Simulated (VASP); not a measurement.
# GaP (R3m) in VASP: a series of runs

GaP is run at these levels: PBE; tasks: single point.

Program: VASP 6.6.1. These are calculated values, not measurements. Logs are shortened: lines on timing, memory, paths and dates and some standing lists are left out, and cuts for length are marked.

**1. The cell of the first run**

The structure is trigonal, space group R3m (No. 160). The conventional cell has a = 3.816 Å, b = 3.816 Å, c = 9.483 Å, α = 90.00°, β = 90.00°, γ = 120.00°. Within 3.1 Å of Ga (site symmetry 3m) lie 4 P at 2.34 to 2.36 Å. Within 3.1 Å of P (site symmetry 3m) lie 4 Ga at 2.34 to 2.36 Å.

**2. Single point, PBE (epitaxial 111 strain -1.0%)**

File INCAR:

```
SYSTEM = GaP
ALGO = Normal
EDIFF = 1E-6
ENCUT = 500
GGA = PE
GGA_COMPAT = .FALSE.
ISIF = 2
ISMEAR = 0
LASPH = .TRUE.
LCHARG = .FALSE.
LREAL = .FALSE.
LWAVE = .FALSE.
NBANDS = 16
NELM = 120
PREC = Accurate
SIGMA = 0.01
```

File KPOINTS:

```
k-points
0
G
  4 4 4
  0 0 0
```

File POSCAR:

```
GaP
1.0
    0.0262915783      2.7244368729      2.7244368729
    2.7244368729      0.0262915783      2.7244368729
    2.7244368729      2.7244368729      0.0262915783
Ga P
1 1
Direct
    0.0006548888      0.0006548888      0.0006548888
    0.2493451112      0.2493451112      0.2493451112
```

Potentials or basis: VASP PAW PBE potentials, release 64 (Ga_d, P).

Command:

```
> cat potpaw_PBE.64/Ga_d/POTCAR potpaw_PBE.64/P/POTCAR > POTCAR
> mpirun -np 1 vasp_std > vasp.out
```

OUTCAR:

```text
SYSTEM = GaP
   EDIFF = 1E-6
   ENCUT = 500
   GGA = PE
   ISIF = 2
   ISMEAR = 0
   LASPH = .TRUE.
   LREAL = .FALSE.
   NELM = 120
   PREC = Accurate

 ion  position               nearest neighbor table
   1  0.001  0.001  0.001-   2 2.34   2 2.34   2 2.34   2 2.36
   2  0.249  0.249  0.249-   1 2.34   1 2.34   1 2.34   1 2.36

  LATTYP: Found a trigonal (rhomboedric) cell.
 ALAT       =     3.8530252784
 COS(alpha) =     0.5096265496

  Lattice vectors:

 A1 = (   0.0262915783,   2.7244368729,   2.7244368729)
 A2 = (   2.7244368729,   0.0262915783,   2.7244368729)
 A3 = (   2.7244368729,   2.7244368729,   0.0262915783)

Analysis of symmetry for initial positions (statically):
=====================================================================
 Subroutine PRICEL returns:
 Original cell was already a primitive cell.

 Routine SETGRP: Setting up the symmetry group for a
 trigonal (rhombohedral) supercell.

 Subroutine GETGRP returns: Found  6 space group operations
 (whereof  6 operations were pure point group operations)
 out of a pool of 12 trial point group operations.

The static configuration has the point symmetry C_3v.

Analysis of symmetry for dynamics (positions and initial velocities):
=====================================================================
 Subroutine PRICEL returns:
 Original cell was already a primitive cell.

 Routine SETGRP: Setting up the symmetry group for a
 trigonal (rhombohedral) supercell.

 Subroutine GETGRP returns: Found  6 space group operations
 (whereof  6 operations were pure point group operations)
 out of a pool of 12 trial point group operations.

The dynamic configuration has the point symmetry C_3v.

 Subroutine INISYM returns: Found  6 space group operations
 (whereof  6 operations are pure point group operations),
 and found     1 'primitive' translations

----------------------------------------------------------------------------------------

                                     Primitive cell

  volume of cell :      39.8591

  direct lattice vectors                    reciprocal lattice vectors
     0.026291578  2.724436873  2.724436873    -0.186202346  0.184422617  0.184422617
     2.724436873  0.026291578  2.724436873     0.184422617 -0.186202346  0.184422617
     2.724436873  2.724436873  0.026291578     0.184422617  0.184422617 -0.186202346

  length of vectors
     3.853025278  3.853025278  3.853025278     0.320460164  0.320460164  0.320460164

  position of ions in fractional coordinates (direct lattice)
     0.000654889  0.000654889  0.000654889
     0.249345111  0.249345111  0.249345111

  ion indices of the primitive-cell ions
   primitive index   ion index
                 1           1
                 2           2

----------------------------------------------------------------------------------------

 KPOINTS: k-points

Automatic generation of k-mesh.
 Grid dimensions read from file:
 generate k-points for:    4    4    4

 Generating k-lattice:

  Cartesian coordinates                     Fractional coordinates (reciprocal lattice)
    -0.046550587  0.046105654  0.046105654     0.250000000  0.000000000  0.000000000
     0.046105654 -0.046550587  0.046105654     0.000000000  0.250000000  0.000000000
     0.046105654  0.046105654 -0.046550587     0.000000000  0.000000000  0.250000000

  Length of vectors
     0.080115041  0.080115041  0.080115041

  Shift w.r.t. Gamma in fractional coordinates (k-lattice)
     0.000000000  0.000000000  0.000000000

 Subroutine IBZKPT returns following result:
 ===========================================

 Found     13 irreducible k-points:

 Following reciprocal coordinates:
            Coordinates               Weight
  0.000000  0.000000  0.000000      1.000000
  0.250000 -0.000000 -0.000000      6.000000
  0.500000 -0.000000 -0.000000      3.000000
  0.250000  0.250000 -0.000000      6.000000
  0.500000  0.250000 -0.000000     12.000000
 -0.250000  0.250000  0.000000      6.000000
  0.500000  0.500000 -0.000000      3.000000
  0.250000  0.250000  0.250000      2.000000
  0.500000  0.250000  0.250000      6.000000
 -0.250000  0.250000  0.250000      6.000000
  0.500000  0.500000  0.250000      6.000000
 -0.250000  0.500000  0.250000      6.000000
  0.500000  0.500000  0.500000      1.000000
   k-points           NKPTS =     13   k-points in BZ     NKDIM =     13   number of bands    NBANDS=     16
   number of dos      NEDOS =    301   number of ions     NIONS =      2
   total plane-waves  NPLWV =  21952
   dimension x,y,z NGX =    28 NGY =   28 NGZ =   28
   dimension x,y,z NGXF=    56 NGYF=   56 NGZF=   56
   ions per type =               1   1
   NGX,Y,Z   is equivalent  to a cutoff of  12.08, 12.08, 12.08 a.u.
   NGXF,Y,Z  is equivalent  to a cutoff of  24.16, 24.16, 24.16 a.u.
 SYSTEM =  GaP
   PREC   = accura    normal or accurate (medium, high low for compatibility)
   ISTART =      0    job   : 0-new  1-cont  2-samecut
   ICHARG =      2    charge: 1-file 2-atom 10-const
   ISPIN  =      1    spin polarized calculation?
   LNONCOLLINEAR =      F non collinear calculations
   LSORBIT =      F    spin-orbit coupling
   LASPH  =      T    aspherical Exc in radial PAW
   ENCUT  =  500.0 eV  36.75 Ry    6.06 a.u.   7.02  7.02  7.02*2*pi/ulx,y,z
   NELM   =    120;   NELMIN=  2; NELMDL= -5     # of ELM steps
   EDIFF  = 0.1E-05   stopping-criterion for ELM
   LREAL  =      F    real-space projection
   EDIFFG = 0.1E-04   stopping-criterion for IOM
   NSW    =      0    number of steps for IOM
   IBRION =     -1    ionic relax: 0-MD 1-quasi-New 2-CG
   NFREE  =      0    steps in history (QN), initial steepest desc. (CG)
   ISIF   =      2    stress and relaxation
   ISYM   =      2    0-nonsym 1-usesym 2-fastsym
   POTIM  = 0.5000    time-step for ionic-motion
   TEBEG  =    0.0;   TEEND  =   0.0 temperature during run
   PSTRESS=    0.0 pullay stress
   NELECT =      18.0000    total number of electrons
   NUPDOWN=      -1.0000    fix difference up-down
   EMIN   =  10.00;   EMAX   =-10.00  energy-range for DOS
   EFERMI =   0.00;   METHOD = LEGACY
   ISMEAR =     0;   SIGMA  =   0.01  broadening in eV -4-tet -1-fermi 0-gaus
   EFERMI_NEDOS =   21; number of points for ismear=-14 and -15
   IALGO  =     38    algorithm
   IMIX   =      4    mixing-type and parameters
     AMIX     =   0.40;   BMIX     =  1.00
     AMIX_MAG =   1.60;   BMIX_MAG =  1.00
  volume/ion in A,a.u.               =      19.93       134.49
  Fermi-wavevector in a.u.,A,eV,Ry     =   1.256000  2.373496 21.463686  1.577536
  Thomas-Fermi vector in A             =   2.389729
   LORBIT       =      0    0 simple, 1 ext, 2 COOP (PROOUT), +10 PAW based schemes
   GGA     = PE    functional components
   LHFCALC =     F    Hartree Fock is set to
   AEXX    =    0.0000 exact exchange contribution
   IVDW    =     0    specifies the selected vdW correction
   LEPSILON=     F    determine dielectric tensor
   LRPA    =     F    only Hartree local field effects (RPA)
 non-spin polarized calculation
 Gauss-broadening in eV      SIGMA  =   0.01
  energy-cutoff  :      500.00
  volume of cell :       39.86
 maximum number of plane-waves:      1032
   NGX = 13   NGY = 13   NGZ = 13

 number of electron      18.0000007 magnetization

 Free energy of the ion-electron system (eV)
  ---------------------------------------------------
  ext. energy  EPLUGINS =         0.00000000
  ---------------------------------------------------
  free energy    TOTEN  =        -8.95949526 eV

  energy without entropy =       -8.95949526  energy(sigma->0) =       -8.95949526

 E-fermi :   4.9486     XC(G=0):  -9.8817

 val. band max:        4.8977845148   @ k =   0.0000   0.0000   0.0000
 cond. band min:       6.4247776110   @ k =   0.5000   0.5000  -0.0000
 fundamental gap:      1.5269930962
 Fermi energy:         4.9485839953

 k-point     1 :       0.0000    0.0000    0.0000
  band No.  band energies     occupation
      1      -9.7664      2.00000
      2      -9.7664      2.00000
      3      -9.7657      2.00000
      4      -9.6631      2.00000
      5      -9.6631      2.00000
      6      -7.7594      2.00000
[... 8 lines left out ...]
     15      14.6440      0.00000
     16      14.6440      0.00000

 k-point     2 :       0.2500   -0.0000   -0.0000
  band No.  band energies     occupation
      1      -9.8130      2.00000
      2      -9.7507      2.00000
      3      -9.7502      2.00000
      4      -9.6623      2.00000
      5      -9.6612      2.00000
      6      -6.9598      2.00000
[... 8 lines left out ...]
     15      13.8926      0.00000
     16      14.7919      0.00000

 k-point     3 :       0.5000   -0.0000   -0.0000
  band No.  band energies     occupation
      1      -9.8527      2.00000
      2      -9.7403      2.00000
      3      -9.7397      2.00000
      4      -9.6560      2.00000
      5      -9.6538      2.00000
      6      -5.6144      2.00000
[... 8 lines left out ...]
     15      16.4539      0.00000
     16      16.7230      0.00000

 k-point     4 :       0.2500    0.2500   -0.0000
  band No.  band energies     occupation
      1      -9.8361      2.00000
      2      -9.7335      2.00000
      3      -9.7322      2.00000
      4      -9.6802      2.00000
      5      -9.6516      2.00000
      6      -6.7002      2.00000
[... 8 lines left out ...]
     15      15.6020      0.00000
     16      17.6582      0.00000
[... 115 lines left out ...]
 k-point    11 :       0.5000    0.5000    0.2500
  band No.  band energies     occupation
      1      -9.8607      2.00000
      2      -9.7251      2.00000
      3      -9.7183      2.00000
      4      -9.6790      2.00000
      5      -9.6503      2.00000
      6      -5.3490      2.00000
[... 8 lines left out ...]
     15      16.5865      0.00000
     16      18.1181      0.00000

 k-point    12 :      -0.2500    0.5000    0.2500
  band No.  band energies     occupation
      1      -9.8678      2.00000
      2      -9.7261      2.00000
      3      -9.7038      2.00000
      4      -9.6790      2.00000
      5      -9.6538      2.00000
      6      -4.6111      2.00000
[... 8 lines left out ...]
     15      16.8056      0.00000
     16      18.6850      0.00000

 k-point    13 :       0.5000    0.5000    0.5000
  band No.  band energies     occupation
      1      -9.8464      2.00000
      2      -9.7414      2.00000
      3      -9.7414      2.00000
      4      -9.6560      2.00000
      5      -9.6560      2.00000
      6      -5.7022      2.00000
[... 8 lines left out ...]
     15      16.5262      0.00000
     16      16.5262      0.00000

------------------------ aborting loop because EDIFF is reached ----------------------------------------

  FORCE on cell =-STRESS in cart. coord.  units (eV):
  Direction    XX          YY          ZZ          XY          YZ          ZX
  --------------------------------------------------------------------------------------
  -------------------------------------------------------------------------------------
  Total        1.0643399      1.0643399      1.0643399     -0.1685015     -0.1685015     -0.1685015
  in kB       42.7821903     42.7821903     42.7821903     -6.7730856     -6.7730856     -6.7730856
  external PRESSURE =      42.7821903 kB  Pullay stress =       0.0000000 kB

 VOLUME and BASIS-vectors are now :
 -----------------------------------------------------------------------------
  energy-cutoff  :      500.00
  volume of cell :       39.86
      direct lattice vectors                 reciprocal lattice vectors
     0.026291578  2.724436873  2.724436873    -0.186202346  0.184422617  0.184422617
     2.724436873  0.026291578  2.724436873     0.184422617 -0.186202346  0.184422617
     2.724436873  2.724436873  0.026291578     0.184422617  0.184422617 -0.186202346

 POSITION                                       TOTAL-FORCE (eV/Angst)
 -----------------------------------------------------------------------------------
      0.00359      0.00359      0.00359         0.001870      0.001870      0.001870
      1.36521      1.36521      1.36521        -0.001870     -0.001870     -0.001870
 -----------------------------------------------------------------------------------
    total drift:                               -0.000289     -0.000289     -0.000290

  FREE ENERGIE OF THE ION-ELECTRON SYSTEM (eV)
  ---------------------------------------------------
  free  energy   TOTEN  =        -8.9594952568 eV

  energy  without entropy=       -8.9594952568  energy(sigma->0) =       -8.95949526
```

Wall time 9.4 s (1 thread of AMD EPYC 9R45 (Zen 5), shared host); peak memory 0.12 GiB.

What came out:

| Item | Value |
| --- | --- |
| Free energy | -8.9595 eV |
| Pressure | 4.3 GPa |
| Largest force | 0.003 eV/Å |
| Band gap on the k mesh | 1.53 eV, indirect (least direct gap 1.89 eV) |

Forces in eV/Å, atoms in the order of the input:
```
Ga   0.002  0.002  0.002
P   -0.002 -0.002 -0.002
```

Stress tensor (GPa, compression positive):
```
 4.28 -0.68 -0.68
-0.68  4.28 -0.68
-0.68 -0.68  4.28
```

Caveat: the k points lie up to 0.50 Å⁻¹ apart; the cell differs from its parent crystal (epitaxial 111 strain -1.0%).

**3. Single point, PBE (epitaxial 111 strain +1.0%)**

File INCAR:

```
SYSTEM = GaP
ALGO     = Normal         ! electronic algorithm
EDIFF    = 1E-6           ! SCF threshold, eV
ENCUT    = 500            ! plane-wave cutoff, eV
GGA      = PE             ! functional
GGA_COMPAT= .FALSE.      
ISIF     = 2              ! what is computed and relaxed
ISMEAR   = 0              ! smearing method
LASPH    = .TRUE.         ! aspherical terms in the spheres
LCHARG   = .TRUE.         ! write CHGCAR
LELF     = .TRUE.         ! ELF
LREAL    = .FALSE.        ! projectors in reciprocal space
LVHAR    = .TRUE.       
LWAVE    = .FALSE.        ! write WAVECAR
NBANDS   = 16             ! bands
NELM     = 120            ! most SCF steps
PREC     = Accurate       ! precision mode
SIGMA    = 0.01           ! smearing width, eV
```

KPOINTS is that of step 2.

File POSCAR:

```
GaP
1.0
   -0.0255635228      2.7270897574      2.7270897574
    2.7270897574     -0.0255635228      2.7270897574
    2.7270897574      2.7270897574     -0.0255635228
Ga P
1 1
Direct
   -0.0006006557     -0.0006006557     -0.0006006557
    0.2506006557      0.2506006557      0.2506006557
```

Potentials or basis: VASP PAW PBE potentials, release 64 (Ga_d, P).

Command:

```
> cat potpaw_PBE.64/Ga_d/POTCAR potpaw_PBE.64/P/POTCAR > POTCAR
> mpirun -np 1 vasp_std > vasp.out
```

Run time: 9.2 s. Hardware: 1 thread of AMD EPYC 9R45 (Zen 5), shared host; peak memory 0.12 GiB.

Results (log left out):

```
Free energy            : -8.9827 eV
Pressure               : 1.5 GPa
Largest force          : 0.004 eV/Å
Band gap on the k mesh : 1.40 eV, indirect (least direct gap 1.61 eV)
```

Forces on the atoms (eV/Å):
```
Ga  -0.002 -0.002 -0.002
P    0.002  0.002  0.002
```

Stress tensor (GPa, compression positive):
```
1.47 0.62 0.62
0.62 1.47 0.62
0.62 0.62 1.47
```

Levels at points of the mesh, in eV from the valence-band top:
```
           k point  band 7  band 8  band 9  band 10  band 11  band 12
(0.00, 0.00, 0.00)   -0.10   -0.10    0.00     1.61     3.74     3.74
(0.50, 0.00, 0.00)   -6.64   -1.17   -1.12     1.59     4.62     4.69
(0.50, 0.50, 0.00)   -6.77   -2.76   -2.65     1.57     1.78    10.34
(0.50, 0.50, 0.50)   -6.60   -1.23   -1.23     1.40     4.56     4.56
```

Caveat: the k points lie up to 0.49 Å⁻¹ apart; the cell differs from its parent crystal (epitaxial 111 strain +1.0%). A k mesh can miss the band edges.
